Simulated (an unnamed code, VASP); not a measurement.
# One calculation of P, two programs

```
P
1.0
     1.65871   -5.14536    0.00000
     1.65871    5.14536    0.00000
     0.00000    0.00000    4.19717
P
4
Direct
  0.13444 0.86556 0.92713
  0.57613 0.42387 0.57287
  0.92387 0.07613 0.07287
  0.36556 0.63444 0.42713
```

Change from the starting cell: mode 4 (92.2 1/cm) frozen in, largest displacement -0.300 Å.

Alike in both runs: task single point; functional PBEsol; k mesh 16 × 16 × 12; occupations gaussian, width 0.15 eV; no spin polarisation.

|  | VASP | unnamed code |
| --- | --- | --- |
| version | VASP 6.6.1 | unnamed code |
| potentials or method | VASP PAW PBE potentials, release 64 (P) | scalar-relativistic, plane waves, PAW |
| plane-wave cutoff (eV) | 520 | 420 |
| valence electrons in the cell | 20 | 20 |

The unnamed code gave:

- gap on the k mesh at the Fermi level (eV): none
- pressure (GPa): -2.9
- traceless stress, the component that is largest in VASP (GPa): 1.89
- rms of the force components (eV/Å): 0.705

Question: What did VASP give for the same quantities?

Answer: gap on the k mesh at the Fermi level (eV): none; pressure (GPa): -2.9; traceless stress, the component that is largest in VASP (GPa): 1.93; rms of the force components (eV/Å): 0.717.

VASP's potentials were made for PBE, not for PBEsol. Atom by atom the forces differ by 0.018 eV/Å (rms over components). A gap of «none» marks a metal or a gap that the smearing closes.

Run times:

- unnamed code: 11 s of wall time on 2 threads of an AMD EPYC 9R45 (Zen 5), started by `dft run input.yaml --threads 2 --pin off --max-ram 5120MiB --backend cpu --events-out ev --progress --plain --runs-dir out`.

Each run was timed once on a shared host, so it is rough. A time includes anything else that the run computed. The unnamed code was a development build.
